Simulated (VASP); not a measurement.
Set up this calculation in VASP 6.6.1, as the native input.

```yaml
Task: single point
Functional: r2SCAN
Potentials_or_basis: VASP PAW PBE potentials, release 64 (Cd, Sb, C)
Cutoff: 520 eV
k_mesh: 6 × 6 × 6
Occupations: fermi-dirac, width 0.02 eV
Spin: no spin polarisation
Dipole_correction: no
Further_INCAR_settings: ALGO = Normal; EDIFF = 1e-06; NBANDS = 36
```

Crystal: CdSb2C.

```xyz
8
Lattice="-3.0746 3.0746 5.1730 3.0746 -3.0746 5.1730 3.0746 3.0746 -5.1730" Properties=species:S:1:pos:R:3 pbc="T T T"
Cd    0.0000    0.0000    0.0000
Cd    0.0000    3.0746    2.5865
Sb    2.0066    1.5373    1.2932
Sb    1.5373   -1.0680    3.8797
Sb    1.0680    1.5373    6.4662
Sb   -1.5373    1.0680    3.8797
C     0.0000    0.0000    5.1730
C     3.0746    0.0000    2.5865
```

The input as run:

POSCAR

```
CdSb2C
1.0
   -3.0745523366      3.0745523366      5.1729843849
    3.0745523366     -3.0745523366      5.1729843849
    3.0745523366      3.0745523366     -5.1729843849
Cd Sb C
2 4 2
Direct
    0.0000000000      0.0000000000      0.0000000000
    0.7500000000      0.2500000000      0.5000000000
    0.3750000000      0.4513221423      0.5763221423
    0.2013221423      0.6250000000      0.0763221423
    0.8750000000      0.7986778577      0.4236778577
    0.5486778577      0.1250000000     -0.0763221423
    0.5000000000      0.5000000000      0.0000000000
    0.2500000000      0.7500000000      0.5000000000
```

INCAR.step1

```
  PREC = Accurate
  ENCUT = 520
  ISMEAR = -1
  SIGMA = 0.02
  LREAL = F
  LASPH = T
  NELM = 60
  NBANDS = 36
  GGA = PE
  ALGO = Normal
  EDIFF = 1E-4
  LWAVE = T
  LCHARG = F
```

INCAR.step2

```
  PREC = Accurate
  ENCUT = 520
  EDIFF = 1E-6
  ISMEAR = -1
  SIGMA = 0.02
  LREAL = F
  LASPH = T
  NELM = 60
  ALGO = Normal
  ISIF = 2
  LWAVE = F
  LCHARG = F
  METAGGA = R2SCAN
  LMIXTAU = T
  NBANDS = 36
  ISTART = 1
```

KPOINTS

```
Automatic mesh
0
Gamma
  6 6 6
```

Potentials or basis: VASP PAW PBE potentials, release 64 (Cd, Sb, C).

Run with:

```bash
$ cat potpaw_PBE.64/Cd/POTCAR potpaw_PBE.64/Sb/POTCAR potpaw_PBE.64/C/POTCAR > POTCAR
$ cp INCAR.step1 INCAR
$ mpirun -np 1 vasp_std > vasp.out
$ cp INCAR.step2 INCAR
$ mpirun -np 1 vasp_std > vasp.out
```

Results of the run:

```json
{"Pressure": "-1.7 GPa", "Largest force": "0.006 eV/Å", "Band gap on the k mesh": "0.21 eV (least direct gap 0.33 eV)"}
```

Caveat: semilocal functionals underestimate gaps, and a narrow one can read as zero; the PAW data sets were made with another functional, which shifts forces and pressure a little; spin-orbit coupling is left out, which moves the levels of the heavy elements.

It took 15 min on 1 thread of Intel(R) Xeon(R) Platinum 8259CL CPU @ 2.50GHz (Skylake/Cascade Lake), on a shared host, peak memory 0.49 GiB.
